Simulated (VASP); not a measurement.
A run of VASP 6.6.1 is set up as follows.

Contents of INCAR:

```
SYSTEM = FeSi32
  PREC = Accurate
  ENCUT = 520
  EDIFF = 1E-7
  ISMEAR = 0
  SIGMA = 0.02
  LREAL = Auto
  LASPH = .True.
  NELM = 150
  ALGO = Normal
  ISIF = 2
  LWAVE = .False.
  LCHARG = .False.
  ISPIN = 2
  MAGMOM = 0 0 0 0 0 0 0 0 0 0 0 0 0 0 0 0 0 0 0 0 0 0 0 0 0 0 0 0 0 0 0 0 2.52
  LORBIT = 11
  LMAXMIX = 4
  GGA = PE
  NBANDS = 94
  NELECT = 135.0
  KPAR = 2
```

Contents of KPOINTS:

```
Automatic mesh
0
Gamma
  2 2 2
  0.5 0.5 0.5
```

Contents of POSCAR:

```
FeSi32
1.0
   -5.4700937642      5.4700937642     -5.4700937642
    5.4700937642     -5.4700937642     -5.4700937642
   -5.4700937642     -5.4700937642      5.4700937642
Si Fe
32 1
Direct
    0.5015021896     -0.0000073125      0.2487280947
    0.2517238386     -0.0000081351      0.5003774374
    0.0006642482      0.0001285170      0.7381479503
    0.7479686229      0.7479142363      0.2483442805
    0.7467787896      0.0000112430      0.0028029684
    0.5006534838      0.7509301809      0.5006203034
    0.2490881434      0.7494267332      0.7494586339
    0.0001678216      0.5017555673      0.2487957353
   -0.0000485366      0.7471612327      0.0022804911
    0.7503853091      0.5000845722      0.5001966361
    0.4983977638      0.4982232696      0.7469766838
    0.2526408247      0.2526886301      0.2548319206
    0.2503669149      0.5000083395      0.0001036545
    0.0000485366      0.2520426631      0.5004381310
    0.7496562539      0.2489661163      0.7496129274
    0.4997968258      0.2505757779      0.0000399445
    0.7496894344      0.2497895025      0.4998904256
    0.5001964533      0.2501421473      0.7500866853
    0.2478505047      0.2480496786     -0.0033925378
   -0.0002978011     -0.0000394874      0.4897491918
   -0.0001169998      0.2528207120      0.2509993538
    0.7528251210     -0.0000648983      0.7493933700
    0.4961153532     -0.0000417726     -0.0022034357
    0.2500640865      0.7498478412      0.4999599857
    0.2526889044      0.0000073125      0.2510472506
   -0.0002678199      0.7520735800      0.7486330539
    0.7469809799      0.7471225679     -0.0018839714
    0.5030644114      0.5032288510      0.5011022879
    0.4999193100      0.7502313812      0.2501519277
    0.2504096930      0.5001681174      0.7502200468
   -0.0002072177      0.4965873744     -0.0021562702
    0.7502580718      0.4998378671      0.2501125317
   -0.0010860874     -0.0004388407     -0.0058736653
```

Potentials or basis: VASP PAW PBE potentials, release 64 (Si, Fe).

The run is started by

```bash
$ cat potpaw_PBE.64/Si/POTCAR potpaw_PBE.64/Fe/POTCAR > POTCAR
$ mpirun -np 4 vasp_std > vasp.out
```

(1) What does it give for the site moments?

(2) Estimate the net moment.

## Answers

(1) Si +0.01, +0.02, +0.03, +0.00 (each value once); Fe +2.33 μB.

(2) 3.00 μB per cell.

Timing: the PBE single point behind this (33 atoms in its input) took 5.7 min on 4 MPI ranks of Intel Xeon Platinum 8259CL (Skylake/Cascade Lake). The host was shared with other jobs, which can slow a run.
